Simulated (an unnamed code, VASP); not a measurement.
**TlSb2As: VASP beside the unnamed code**

Contents of POSCAR:

```
TlSb2As
1.0
    2.6651330606     -7.6614492934      0.0000000000
    2.6651330606      7.6614492934      0.0000000000
    0.0000000000      0.0000000000      5.7669661455
Tl Sb As
2 4 2
Direct
    0.5890340479      0.4109659521      0.2500000000
    0.4109659521      0.5890340479      0.7500000000
    0.9745973843      0.0254026157      0.2500000000
    0.0254026157      0.9745973843      0.7500000000
    0.2345918622      0.7654081378      0.2500000000
    0.7654081378      0.2345918622      0.7500000000
    0.8001925769      0.1998074231      0.2500000000
    0.1998074231      0.8001925769      0.7500000000
```

Contents of INCAR.step1:

```
PREC = Accurate
ENCUT = 520
ISMEAR = -1
SIGMA = 0.03
LREAL = F
LASPH = T
NELM = 100
NBANDS = 38
GGA = PE
ALGO = Normal
EDIFF = 1E-4
LWAVE = T
LCHARG = F
```

Contents of INCAR.step2:

```
PREC = Accurate
ENCUT = 520
EDIFF = 1E-6
ISMEAR = -1
SIGMA = 0.03
LREAL = F
LASPH = T
NELM = 100
ALGO = Normal
ISIF = 2
LWAVE = F
LCHARG = F
METAGGA = R2SCAN
LMIXTAU = T
LUSE_VDW = T
IVDW_NL = 2
BPARAM = 11.95
CPARAM = 0.0093
NBANDS = 38
ISTART = 1
```

File KPOINTS:

```
regular mesh
0
Gamma
  6 6 6
```

Input for the unnamed code:

```yaml
crystal:
  lattice:
    - [2.6651330606, -7.6614492934, 0.0]
    - [2.6651330606, 7.6614492934, 0.0]
    - [0.0, 0.0, 5.7669661455]
  atoms:
    - { symbol: Tl, position: [0.5890340479, 0.4109659521, 0.25] }
    - { symbol: Tl, position: [0.4109659521, 0.5890340479, 0.75] }
    - { symbol: Sb, position: [0.9745973843, 0.0254026157, 0.25] }
    - { symbol: Sb, position: [0.0254026157, 0.9745973843, 0.75] }
    - { symbol: Sb, position: [0.2345918622, 0.7654081378, 0.25] }
    - { symbol: Sb, position: [0.7654081378, 0.2345918622, 0.75] }
    - { symbol: As, position: [0.8001925769, 0.1998074231, 0.25] }
    - { symbol: As, position: [0.1998074231, 0.8001925769, 0.75] }
kpoints:
  mp_grid: { grid: [6, 6, 6] }
  band_path:
    path:
      - [0.0, 0.0, 0.0]
      - [-0.5, 0.5, 0.0]
      - [-0.2802521287, 0.7197478713, 0.0]
      - [0.2802521287, 0.2802521287, 0.0]
      - [0.0, 0.0, 0.5]
      - [0.2802521287, 0.2802521287, 0.5]
      - [-0.2802521287, 0.7197478713, 0.5]
      - [-0.5, 0.5, 0.5]
      - [0.0, 0.5, 0.0]
    npoints: 1
hamiltonian:
  xc: r2scan
  dispersion: rvv10
scf:
  occupations: { method: fermi_dirac, width: 0.03 }
  n_extra_bands: 6
output:
  forces: true
  stress: true
  eigenvalues: true
  write_density: true
  write_potential: true
  elf: true
  volumetric_format: npy
```

Alike in both runs: task single point; functional r2SCAN; dispersion rVV10; k mesh 6 × 6 × 6; occupations fermi-dirac, width 0.03 eV; no spin polarisation.

|  | VASP | unnamed code |
| --- | --- | --- |
| version | VASP 6.6.1 | unnamed code |
| potentials or method | VASP PAW PBE potentials, release 64 (Tl_d, Sb, As) | plane waves, PAW |
| plane-wave cutoff (eV) | 520 | 500 |
| valence electrons in the cell | 56 | 116 |

|  | VASP | unnamed code | unnamed code less VASP |
| --- | --- | --- | --- |
| pressure (GPa) | 0.4 | 0.2 | -0.20 |
| traceless stress, the component that is largest in VASP (GPa) | -0.08 | -0.05 | +0.024 |
| rms of the force components (eV/Å) | 0.033 | 0.032 | -0.0018 |

VASP's potentials were made for PBE, not for r2SCAN. Atom by atom the forces differ by 0.008 eV/Å (rms over components). VASP's potentials hold 56 valence electrons a cell and the unnamed code's 116, so a difference there can come from the potentials and not from the codes.

Neither program's run includes spin-orbit coupling.

How long it took:

- unnamed code: 55 s of wall time on 4 threads of an Arm Neoverse V1, started by `dft run input.yaml --threads 4 --pin off --max-ram 4608MiB --backend cpu --events-out ev --progress --plain --runs-dir out`.

Each time is that of a single run on a host shared with other jobs, which can slow it. A time includes anything else that the run computed. The unnamed code was a development build. These times show the scale of the cost.
